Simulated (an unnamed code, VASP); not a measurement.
## One calculation of Ge, two programs

INCAR

```
  ALGO = Normal
  DIPOL = 0.5 0.5 0.500
  EDIFF = 1E-7
  ENCUT = 520
  IDIPOL = 3
  ISIF = 2
  ISMEAR = 0
  LASPH = True
  LCHARG = False
  LDIPOL = True
  LREAL = False
  LWAVE = False
  NBANDS = 21
  NELM = 80
  PREC = Accurate
  SIGMA = 0.1
```

Contents of KPOINTS:

```
k-points
0
Gamma
  12 12 1
```

File POSCAR:

```
Ge
1.0
    3.8950000000      0.0000000000      0.0000000000
   -1.9475000000      3.3731689477      0.0000000000
    0.0000000000      0.0000000000     28.0000000000
Ge
2
Direct
    0.3333333333      0.6666666667      0.5051071429
    0.6666666667      0.3333333333      0.4948928571
```

Input for the unnamed code:

```yaml
crystal:
  lattice:
    - [3.895, 0.0, 0.0]
    - [-1.9475, 3.3731689477, 0.0]
    - [0.0, 0.0, 28.0]
  atoms:
    - { symbol: Ge, position: [0.3333333333, 0.6666666667, 0.5051071429] }
    - { symbol: Ge, position: [0.6666666667, 0.3333333333, 0.4948928571] }
  periodic: [true, true, false]
basis:
  ecutwfc: 420
kpoints:
  mp_grid: { grid: [12, 12, 1] }
hamiltonian:
  xc: lda
  pseudopotentials: { kind: paw, paw: { folder: soft_1 } }
scf:
  occupations: { method: gaussian, width: 0.1 }
output:
  forces: true
  stress: true
  eigenvalues: true
```

Alike in both runs: task single point; functional LDA; k mesh 12 × 12 × 1; occupations gaussian, width 0.1 eV; no spin polarisation.

```csv
,VASP,unnamed code
version,VASP 6.6.1,unnamed code
potentials or method,"VASP PAW LDA potentials, release 64 (Ge_d), cutoff 520 eV","scalar-relativistic, plane waves, PAW"
valence electrons in the cell,28,28
```

|  | VASP | unnamed code | unnamed code less VASP |
| --- | --- | --- | --- |
| gap on the k mesh at the Fermi level (eV) | none | none | - |
| rms of the force components (eV/Å) | 0.333 | 0.333 | +0.0008 |

LDA's correlation is that of Perdew and Zunger in VASP and of Perdew and Wang (1992) in the unnamed code. Atom by atom the forces differ by 0.001 eV/Å (rms over components). A gap of «none» marks a metal or a gap that the smearing closes.

Cost of the runs:

|  | unnamed code | VASP |
| --- | --- | --- |
| wall time | 6.2 s | not given |
| run on | 1 thread | 1 core |
| processor | Arm Neoverse V2 | Intel Xeon 6975P-C |
| launch command | `dft run input.yaml --threads 1 --pin off --max-ram 3072MiB --backend cpu --events-out ev --progress --plain --runs-dir out` | `mpirun -np 1 vasp_std > vasp.out` |

Each run was timed once on a shared host, so it is rough. A time includes anything else that the run computed. The unnamed code was a development build. These times show the scale of the cost.
